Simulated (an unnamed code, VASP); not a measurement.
**Two plane-wave programs on ZnS**

```xyz
12
Lattice="5.3890 0.0000 0.0000 0.0000 2.6945 -2.6945 0.0000 9.1442 9.1442" Properties=species:S:1:pos:R:3 pbc="T T T"
Zn    0.0000    2.0208    2.0208
Zn    2.6945    4.7153    2.0208
Zn    0.0000    4.7153    4.7153
Zn    2.6945    7.4098    4.7153
Zn    0.0000    7.4098    7.4098
Zn    2.6945    2.0208   -0.6738
S     4.0418    3.3680    3.3680
S     1.3473    6.0625    3.3680
S     4.0418    6.0625    6.0625
S     1.3473    8.7570    6.0625
S     4.0418    0.6735    0.6735
S     1.3473    3.3680    0.6735
```

Alike in both runs: task single point; functional r2SCAN; k mesh 4 × 6 × 2; occupations gaussian, width 0.05 eV; no spin polarisation.

```csv
,VASP,unnamed code
version,VASP 6.6.1,unnamed code
potentials or method,"VASP PAW PBE potentials, release 64 (Zn, S)","scalar-relativistic, plane waves, PAW"
plane-wave cutoff (eV),520,500
valence electrons in the cell,108,108
```

The unnamed code gave:

| Item | Value |
| --- | --- |
| gap on the k mesh at the Fermi level (eV) | 2.00 |
| least direct gap on the mesh (eV) | 2.00 |
| pressure (GPa) | -1.8 |
| traceless stress, the component that is largest in VASP (GPa) | -0.40 |
| rms of the force components (eV/Å) | 0.405 |

Problem. What did VASP give for the same quantities?

Solution. gap on the k mesh at the Fermi level (eV): 2.00; least direct gap on the mesh (eV): 2.00; pressure (GPa): -1.7; traceless stress, the component that is largest in VASP (GPa): -0.44; rms of the force components (eV/Å): 0.408.

VASP's potentials were made for PBE, not for r2SCAN. Atom by atom the forces differ by 0.006 eV/Å (rms over components).

How long it took:

|  | VASP | unnamed code |
| --- | --- | --- |
| wall time | not given | 40 s |
| run on | 1 core | 2 threads |
| processor | AMD EPYC 9R45 (Zen 5) | Intel Xeon Platinum 8259CL (Skylake/Cascade Lake) |
| launch command | `mpirun -np 1 vasp_std > vasp.out` | `dft run input.yaml --threads 2 --pin off --max-ram 5120MiB --backend cpu --events-out ev --progress --plain --runs-dir out` |

Each time is that of a single run on a host shared with other jobs, which can slow it. A time includes anything else that the run computed. The unnamed code was a development build. These times show the scale of the cost.
